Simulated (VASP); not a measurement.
Write the native input for VASP 6.6.1 that does the following.

* Task: single point
* Functional: PBE
* Dispersion: D3(BJ)
* Potentials or basis: VASP PAW PBE potentials, release 64 (As)
* Cutoff: 400 eV
* k mesh: 12 × 12 × 1
* Occupations: gaussian, width 0.04 eV
* Spin: no spin polarisation
* Dipole correction: yes
* Further INCAR settings: ALGO = Normal; EDIFF = 1e-06; NBANDS = 12; NELMDL = -8

The structure of As lies in POSCAR:

```
As
1.0
    3.5708954610      0.0000000000      0.0000000000
   -1.7854477305      3.0924861835      0.0000000000
    0.0000000000      0.0000000000     22.0600000000
As
2
Direct
    0.0000000000      0.0000000000      0.5888978816
    0.6666666667      0.3333333333      0.6521948531
```

One way to write it, as run:

INCAR

```
SYSTEM = As
ALGO = Normal ; DIPOL = 0.5 0.5 0.621
EDIFF = 1E-6 ; ENCUT = 400
GGA = PE ; GGA_COMPAT = .False.
IDIPOL = 3 ; ISIF = 2
ISMEAR = 0 ; IVDW = 12
LASPH = .True. ; LCHARG = .True.
LDIPOL = .True. ; LELF = .True.
LREAL = .False. ; LVACPOTAV = .True.
LVHAR = .True. ; LWAVE = .False.
NBANDS = 12 ; NELM = 120
NELMDL = -8 ; PREC = Accurate
SIGMA = 0.04
```

KPOINTS

```
k-points
0
Gamma
  12 12 1
  0 0 0
```

Potentials or basis: VASP PAW PBE potentials, release 64 (As).

Launch:

```console
$ cat potpaw_PBE.64/As/POTCAR > POTCAR
$ mpirun -np 1 vasp_std > vasp.out
```

It gave:

| Property | Result |
| --- | --- |
| Largest force | 0.115 eV/Å |
| Band gap on the k mesh | 1.56 eV (least direct gap 2.04 eV) |
| Dispersion energy per atom | -0.212 eV |

It took 33 s on 1 thread of Intel Xeon 8481C (shared host), peak memory 0.28 GiB.
